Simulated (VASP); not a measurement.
# MgO in VASP: further runs

MgO is run at these levels: LDA; tasks: single point.

All numbers are computed with VASP 6.6.1; they aren't measurements. Logs are shortened: lines on timing, memory, paths and dates and some standing lists are left out, and cuts for length are marked.

## Step 1: The cell of the first run

The cell holds a slab with vacuum, 2 atoms: a = 3.208 Å, b = 3.208 Å, c = 28.000 Å, α = 90.00°, β = 90.00°, γ = 120.00°.

## Step 2: Single point, LDA

Contents of INCAR:

```
SYSTEM = MgO
PREC = Accurate
ENCUT = 520
EDIFF = 1E-6
ISMEAR = 0
SIGMA = 0.02
LREAL = .False.
LASPH = .True.
NELM = 120
ALGO = Normal
ISIF = 2
LWAVE = .False.
LCHARG = .False.
LDIPOL = .True.
IDIPOL = 3
DIPOL = 0.5 0.5 0.500
GGA = CA
NBANDS = 11
GGA_COMPAT = .False.
NELMDL = -8
```

Contents of KPOINTS:

```
regular mesh
0
Gamma
  9 9 1
  0 0 0
```

Contents of POSCAR:

```
MgO
1.0
    3.2080000000      0.0000000000      0.0000000000
   -1.6040000000      2.7782094953      0.0000000000
    0.0000000000      0.0000000000     28.0000000000
Mg O
1 1
Direct
    0.3333333333      0.6666666667      0.5051071429
    0.6666666667      0.3333333333      0.4948928571
```

Potentials or basis: VASP PAW LDA potentials, release 64 (Mg, O).

Run with:

```
$ cat potpaw_LDA.64/Mg/POTCAR potpaw_LDA.64/O/POTCAR > POTCAR
$ mpirun -np 1 vasp_std > vasp.out
```

OUTCAR:

```text
SYSTEM = MgO
   PREC = Accurate
   ENCUT = 520
   EDIFF = 1E-6
   ISMEAR = 0
   LREAL = .False.
   LASPH = .True.
   NELM = 120
   ISIF = 2
   GGA = CA
   NELMDL = -8

 ion  position               nearest neighbor table
   1  0.333  0.667  0.505-   2 1.87   2 1.87   2 1.87
   2  0.667  0.333  0.495-   1 1.87   1 1.87   1 1.87

  LATTYP: Found a hexagonal cell.
 ALAT       =     3.2080000000
 C/A-ratio  =     8.7281795511

  Lattice vectors:

 A1 = (   3.2080000000,   0.0000000000,   0.0000000000)
 A2 = (  -1.6040000000,   2.7782094953,   0.0000000000)
 A3 = (   0.0000000000,   0.0000000000,  28.0000000000)

Analysis of symmetry for initial positions (statically):
=====================================================================
 Subroutine PRICEL returns:
 Original cell was already a primitive cell.

 Routine SETGRP: Setting up the symmetry group for a
 hexagonal supercell.

 Subroutine GETGRP returns: Found  6 space group operations
 (whereof  6 operations were pure point group operations)
 out of a pool of 24 trial point group operations.

The static configuration has the point symmetry C_3v.

Analysis of symmetry for dynamics (positions and initial velocities):
=====================================================================
 Subroutine PRICEL returns:
 Original cell was already a primitive cell.

 Routine SETGRP: Setting up the symmetry group for a
 hexagonal supercell.

 Subroutine GETGRP returns: Found  6 space group operations
 (whereof  6 operations were pure point group operations)
 out of a pool of 24 trial point group operations.

The dynamic configuration has the point symmetry C_3v.

 Subroutine INISYM returns: Found  6 space group operations
 (whereof  6 operations are pure point group operations),
 and found     1 'primitive' translations

----------------------------------------------------------------------------------------

                                     Primitive cell

  volume of cell :     249.5499

  direct lattice vectors                    reciprocal lattice vectors
     3.208000000  0.000000000  0.000000000     0.311720698  0.179972029  0.000000000
    -1.604000000  2.778209495  0.000000000     0.000000000  0.359944058  0.000000000
     0.000000000  0.000000000 28.000000000     0.000000000  0.000000000  0.035714286

  length of vectors
     3.208000000  3.208000000 28.000000000     0.359944058  0.359944058  0.035714286

  position of ions in fractional coordinates (direct lattice)
     0.333333333  0.666666667  0.505107143
     0.666666667  0.333333333  0.494892857

  ion indices of the primitive-cell ions
   primitive index   ion index
                 1           1
                 2           2

----------------------------------------------------------------------------------------

 KPOINTS: regular mesh

Automatic generation of k-mesh.
 Grid dimensions read from file:
 generate k-points for:    9    9    1

 Generating k-lattice:

  Cartesian coordinates                     Fractional coordinates (reciprocal lattice)
     0.034635633  0.019996892  0.000000000     0.111111111  0.000000000  0.000000000
     0.000000000  0.039993784  0.000000000     0.000000000  0.111111111  0.000000000
     0.000000000  0.000000000  0.035714286     0.000000000  0.000000000  1.000000000

  Length of vectors
     0.039993784  0.039993784  0.035714286

  Shift w.r.t. Gamma in fractional coordinates (k-lattice)
     0.000000000  0.000000000  0.000000000

 Subroutine IBZKPT returns following result:
 ===========================================

 Found     12 irreducible k-points:

 Following reciprocal coordinates:
            Coordinates               Weight
  0.000000  0.000000  0.000000      1.000000
  0.111111  0.000000  0.000000      6.000000
  0.222222  0.000000  0.000000      6.000000
  0.333333  0.000000  0.000000      6.000000
  0.444444  0.000000  0.000000      6.000000
  0.111111  0.111111  0.000000      6.000000
  0.222222  0.111111  0.000000     12.000000
  0.333333  0.111111  0.000000     12.000000
  0.444444  0.111111  0.000000      6.000000
  0.222222  0.222222  0.000000      6.000000
  0.333333  0.222222  0.000000     12.000000
  0.333333  0.333333  0.000000      2.000000
   k-points           NKPTS =     12   k-points in BZ     NKDIM =     12   number of bands    NBANDS=     11
   number of dos      NEDOS =    301   number of ions     NIONS =      2
   total plane-waves  NPLWV = 120960
   dimension x,y,z NGX =    24 NGY =   24 NGZ =  210
   dimension x,y,z NGXF=    48 NGYF=   48 NGZF=  420
   ions per type =               1   1
   NGX,Y,Z   is equivalent  to a cutoff of  12.44, 12.44, 12.47 a.u.
   NGXF,Y,Z  is equivalent  to a cutoff of  24.87, 24.87, 24.94 a.u.
 SYSTEM =  MgO
   PREC   = accura    normal or accurate (medium, high low for compatibility)
   ISTART =      0    job   : 0-new  1-cont  2-samecut
   ICHARG =      2    charge: 1-file 2-atom 10-const
   ISPIN  =      1    spin polarized calculation?
   LNONCOLLINEAR =      F non collinear calculations
   LSORBIT =      F    spin-orbit coupling
   LASPH  =      T    aspherical Exc in radial PAW
   ENCUT  =  520.0 eV  38.22 Ry    6.18 a.u.   5.96  5.96 52.06*2*pi/ulx,y,z
   NELM   =    120;   NELMIN=  2; NELMDL= -8     # of ELM steps
   EDIFF  = 0.1E-05   stopping-criterion for ELM
   LREAL  =      F    real-space projection
   EDIFFG = 0.1E-04   stopping-criterion for IOM
   NSW    =      0    number of steps for IOM
   IBRION =     -1    ionic relax: 0-MD 1-quasi-New 2-CG
   NFREE  =      0    steps in history (QN), initial steepest desc. (CG)
   ISIF   =      2    stress and relaxation
   ISYM   =      2    0-nonsym 1-usesym 2-fastsym
   POTIM  = 0.5000    time-step for ionic-motion
   TEBEG  =    0.0;   TEEND  =   0.0 temperature during run
   PSTRESS=    0.0 pullay stress
   NELECT =       8.0000    total number of electrons
   NUPDOWN=      -1.0000    fix difference up-down
   EMIN   =  10.00;   EMAX   =-10.00  energy-range for DOS
   EFERMI =   0.00;   METHOD = LEGACY
   ISMEAR =     0;   SIGMA  =   0.02  broadening in eV -4-tet -1-fermi 0-gaus
   EFERMI_NEDOS =   21; number of points for ismear=-14 and -15
   IALGO  =     38    algorithm
   IMIX   =      4    mixing-type and parameters
     AMIX     =   0.40;   BMIX     =  1.00
     AMIX_MAG =   1.60;   BMIX_MAG =  1.00
  volume/ion in A,a.u.               =     124.77       842.02
  Fermi-wavevector in a.u.,A,eV,Ry     =   0.520059  0.982768  3.679846  0.270461
  Thomas-Fermi vector in A             =   1.537730
   LORBIT       =      0    0 simple, 1 ext, 2 COOP (PROOUT), +10 PAW based schemes
   GGA     = CA    functional components
   LHFCALC =     F    Hartree Fock is set to
   AEXX    =    0.0000 exact exchange contribution
   IVDW    =     0    specifies the selected vdW correction
   LEPSILON=     F    determine dielectric tensor
   LRPA    =     F    only Hartree local field effects (RPA)
 non-spin polarized calculation
 Gauss-broadening in eV      SIGMA  =   0.02
  energy-cutoff  :      520.00
  volume of cell :      249.55
 maximum number of plane-waves:      6780
 NGX is ok and might be reduce to    24
   NGX = 11   NGY = 11   NGZ =105

 number of electron       7.9999999 magnetization

 dipolmoment           0.000000      0.000000     -0.136702 electrons x Angstroem

 Free energy of the ion-electron system (eV)
  ---------------------------------------------------
  ext. energy  EPLUGINS =         0.00000000
  ---------------------------------------------------
  free energy    TOTEN  =       -11.83457758 eV

  energy without entropy =      -11.83457758  energy(sigma->0) =      -11.83457758

 E-fermi :  -5.3508     XC(G=0):  -1.4535

 val. band max:       -5.4368693855   @ k =   0.3333   0.3333   0.0000
 cond. band min:      -2.6502428434   @ k =   0.0000   0.0000   0.0000
 fundamental gap:      2.7866265421
 Fermi energy:        -5.3507922562

 k-point     1 :       0.0000    0.0000    0.0000
  band No.  band energies     occupation
      1     -20.5190      2.00000
      2      -6.6175      2.00000
      3      -5.6018      2.00000
      4      -5.6018      2.00000
      5      -2.6502      0.00000
      6      -0.6718      0.00000
      7      -0.1906      0.00000
      8       0.5983      0.00000
      9       1.3328      0.00000
     10       2.1278      0.00000
     11       2.2304      0.00000

 k-point     2 :       0.1111    0.0000    0.0000
  band No.  band energies     occupation
      1     -20.4630      2.00000
      2      -6.5259      2.00000
      3      -5.9370      2.00000
      4      -5.6325      2.00000
      5      -2.3602      0.00000
      6      -0.4186      0.00000
      7       0.0744      0.00000
      8       0.8634      0.00000
      9       1.5389      0.00000
     10       2.3666      0.00000
     11       2.4673      0.00000

 k-point     3 :       0.2222    0.0000    0.0000
  band No.  band energies     occupation
      1     -20.3178      2.00000
      2      -6.7216      2.00000
      3      -6.1737      2.00000
      4      -5.7085      2.00000
      5      -1.6578      0.00000
      6       0.3171      0.00000
      7       0.8314      0.00000
      8       1.6169      0.00000
      9       2.1316      0.00000
     10       3.0534      0.00000
     11       3.1896      0.00000
[... 99 lines left out ...]
 k-point    11 :       0.3333    0.2222    0.0000
  band No.  band energies     occupation
      1     -19.9824      2.00000
      2      -7.4301      2.00000
      3      -6.4908      2.00000
      4      -5.5000      2.00000
      5       1.1515      0.00000
      6       2.9113      0.00000
      7       3.8691      0.00000
      8       4.3325      0.00000
      9       4.5667      0.00000
     10       5.0460      0.00000
     11       5.5769      0.00000

 k-point    12 :       0.3333    0.3333    0.0000
  band No.  band energies     occupation
      1     -19.9523      2.00000
      2      -7.1285      2.00000
      3      -6.9530      2.00000
      4      -5.4369      2.00000
      5       2.1825      0.00000
      6       2.4741      0.00000
      7       4.0789      0.00000
      8       5.3719      0.00000
      9       5.5378      0.00000
     10       5.7868      0.00000
     11       5.8949      0.00000

------------------------ aborting loop because EDIFF is reached ----------------------------------------

 vacuum level on the upper side and lower side of the slab       (xc-potential included)        -1.374         1.351

  FORCE on cell =-STRESS in cart. coord.  units (eV):
  Direction    XX          YY          ZZ          XY          YZ          ZX
  --------------------------------------------------------------------------------------
  -------------------------------------------------------------------------------------
  Total        0.4861737      0.4861737     -0.4183810     -0.0000000      0.0000000      0.0000000
  in kB        3.1213656      3.1213656     -2.6861185     -0.0000000      0.0000000      0.0000000
  external PRESSURE =       1.1855376 kB  Pullay stress =       0.0000000 kB

 VOLUME and BASIS-vectors are now :
 -----------------------------------------------------------------------------
  energy-cutoff  :      520.00
  volume of cell :      249.55
      direct lattice vectors                 reciprocal lattice vectors
     3.208000000  0.000000000  0.000000000     0.311720698  0.179972029  0.000000000
    -1.604000000  2.778209495  0.000000000     0.000000000  0.359944058  0.000000000
     0.000000000  0.000000000 28.000000000     0.000000000  0.000000000  0.035714286

 POSITION                                       TOTAL-FORCE (eV/Angst)
 -----------------------------------------------------------------------------------
     -0.00000      1.85214     14.14300        -0.000000      0.000000     -1.414236
      1.60400      0.92607     13.85700         0.000000      0.000000      1.414236
 -----------------------------------------------------------------------------------
    total drift:                               -0.000000      0.000000     -0.000376

  FREE ENERGIE OF THE ION-ELECTRON SYSTEM (eV)
  ---------------------------------------------------
  free  energy   TOTEN  =       -11.8345775826 eV

  energy  without entropy=      -11.8345775826  energy(sigma->0) =      -11.83457758

 vacuum level on the upper side and lower side of the slab        -0.825         1.972
```

Run time: 44 s. Hardware: 1 thread of Intel Xeon Platinum 8175M at 2.50GHz (Skylake/Cascade Lake), shared host; peak memory 0.26 GiB.

What came out:

```yaml
Free_energy: -11.8346 eV
Largest_force: 1.414 eV/Å
Band_gap_on_the_k_mesh: 2.79 eV, indirect (least direct gap 2.95 eV)
```

Forces on the atoms (eV/Å):
```
Mg   0.000  0.000 -1.414
O    0.000  0.000  1.414
```

Levels at points of the mesh, in eV from the valence-band top:
| k point | band 1 | band 2 | band 3 | band 4 | band 5 | band 6 | band 7 | band 8 | band 9 |
| --- | --- | --- | --- | --- | --- | --- | --- | --- | --- |
| (0.00, 0.00, 0.00) | -15.08 | -1.18 | -0.16 | -0.16 | 2.79 | 4.77 | 5.25 | 6.04 | 6.77 |

(Part 1 of 2 ends here.)
